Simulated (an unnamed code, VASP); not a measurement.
Two plane-wave programs on Rh

```
Rh
1.0
     0.00000    1.91683    1.91683
     1.91683    0.00000    1.91683
     1.91683    1.91683    0.00000
Rh
1
Direct
  0.00000 0.00000 0.00000
```

Alike in both runs: task single point; functional r2SCAN; k mesh 18 × 18 × 18; occupations gaussian, width 0.05 eV; no spin polarisation.

```csv
,VASP,unnamed code
version,VASP 6.6.1,unnamed code
potentials or method,"VASP PAW PBE potentials, release 64 (Rh_sv_GW)","scalar-relativistic, plane waves, PAW"
plane-wave cutoff (eV),680,500
valence electrons in the cell,17,17
```

The unnamed code gave:

* gap on the k mesh at the Fermi level (eV): none
* pressure (GPa): -7.1

Task: What did VASP give for the same quantities?

Result: gap on the k mesh at the Fermi level (eV): none; pressure (GPa): -7.0.

VASP's potentials were made for PBE, not for r2SCAN. A gap of «none» marks a metal or a gap that the smearing closes.
